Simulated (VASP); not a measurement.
Here is a VASP 6.6.1 calculation.

Contents of INCAR:

```
PREC     = Accurate       # precision mode
ENCUT    = 520            # plane-wave cutoff, eV
EDIFF    = 1E-6           # SCF threshold, eV
ISMEAR   = -1             # smearing method
SIGMA    = 0.05           # smearing width, eV
LREAL    = False          # projectors in reciprocal space
LASPH    = True           # aspherical terms in the spheres
NELM     = 100            # most SCF steps
ALGO     = Fast           # electronic algorithm
ISIF     = 2              # what is computed and relaxed
LWAVE    = False          # write WAVECAR
LCHARG   = False          # write CHGCAR
GGA      = PE             # functional
NBANDS   = 17             # bands
```

Contents of KPOINTS:

```
Automatic mesh
0
Gamma
  7 7 4
```

Contents of POSCAR:

```
Ba
1.0
    3.5676671397     -2.5000117463      0.0000000000
    3.5676671397      2.5000117463      0.0000000000
    0.0000000000      0.0000000000      7.1417883892
Ba
2
Direct
    0.2532260300      0.7467739700      0.7500000000
    0.7467739700      0.2532260300      0.2500000000
```

Potentials or basis: VASP PAW PBE potentials, release 64 (Ba_sv).

Command:

```bash
$ cat potpaw_PBE.64/Ba_sv/POTCAR > POTCAR
$ mpirun -np 1 vasp_std > vasp.out
```

Problem. Predict the pressure.

Solution. 0.0 GPa.

Problem. Predict the band gap on the k mesh.

Solution. Zero (bands 10 and 11 overlap by 0.89 eV).

Problem. Estimate the largest force.

Solution. 0.022 eV/Å.

Forces in eV/Å, atoms in the order of the input:
```
Ba   0.000  0.022  0.000
Ba   0.000 -0.022  0.000
```

Caveat: spin-orbit coupling is left out, which moves the levels of the heavy elements.

The PBE single point behind this (2 atoms in its input) needed 39 s on one MPI rank of AMD EPYC 9R45 (Zen 5). The host was shared with other jobs.
